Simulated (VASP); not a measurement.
**CoSbH4: single point with PBE**

The system is CoSbH4.

```
Co Sb H
1.0
     0.00000    2.92111    2.92111
     2.92111    0.00000    2.92111
     2.92111    2.92111    0.00000
Co Sb H
1 1 4
Direct
  0.50000 0.50000 0.50000
  0.75000 0.75000 0.75000
  0.16711 0.16711 0.16711
  0.16711 0.16711 0.49866
  0.16711 0.49866 0.16711
  0.49866 0.16711 0.16711
```

The cell was generated, and may not be a known phase.

```yaml
Program: VASP 6.6.1
Task: single point
Functional: PBE
Potentials_or_basis: VASP PAW PBE potentials, release 64 (Co, Sb, H)
Cutoff: 600 eV
k_mesh: 4 × 4 × 4
Occupations: gaussian, width 0.2 eV
Spin: collinear spin, ferromagnetic start
Starting_moments: "[3.0, 0.0, 0.0, 0.0, 0.0, 0.0] μB"
Dipole_correction: no
Further_INCAR_settings: ALGO = Normal; EDIFF = 1e-06; NBANDS = 22
```

```yaml
Pressure: -0.5 GPa
Largest_force: 0.007 eV/Å
Net_moment: 0.56 μB per cell
Site_moments: Co +0.53; Sb +0.01; H +0.00 μB
Valence_electrons_inside_the_program's_atomic_spheres: Co 8.24; Sb 2.43; H 0.43
```

Forces on the atoms (eV/Å):
```
Co   0.000  0.000  0.000
Sb   0.000  0.000  0.000
H   -0.004 -0.004 -0.004
H    0.004  0.004 -0.004
H    0.004 -0.004  0.004
H   -0.004  0.004  0.004
```

Levels at points of the mesh, in eV from the Fermi level:
Spin up:
```
           k point  band 6  band 7  band 8  band 9  band 10  band 11  band 12  band 13
(0.00, 0.00, 0.00)   -1.53   -1.53    1.15    1.15     1.15     3.11     3.11     3.11
(0.50, 0.00, 0.00)   -1.52   -1.52   -1.11   -0.31    -0.31     1.14     1.58     1.58
(0.50, 0.50, 0.00)   -1.59   -1.59   -1.46   -1.36    -0.32     1.65     5.24     5.24
```
Spin down:
| k point | band 7 | band 8 | band 9 | band 10 | band 11 | band 12 |
| --- | --- | --- | --- | --- | --- | --- |
| (0.00, 0.00, 0.00) | -1.07 | 1.37 | 1.37 | 1.37 | 3.24 | 3.24 |
| (0.50, 0.00, 0.00) | -1.10 | -0.94 | -0.23 | -0.23 | 1.37 | 1.89 |
| (0.50, 0.50, 0.00) | -1.12 | -1.12 | -0.89 | 0.20 | 1.86 | 5.30 |

It took 64 s on 1 thread of Intel(R) Xeon(R) Processor (Emerald Rapids), with other jobs on the host, peak memory 0.24 GiB.

Caveat: the k points lie up to 0.47 Å⁻¹ apart; spin-orbit coupling is left out, which moves the levels of the heavy elements; a cell with one magnetic atom can't hold antiferromagnetic order, which such compounds often take.
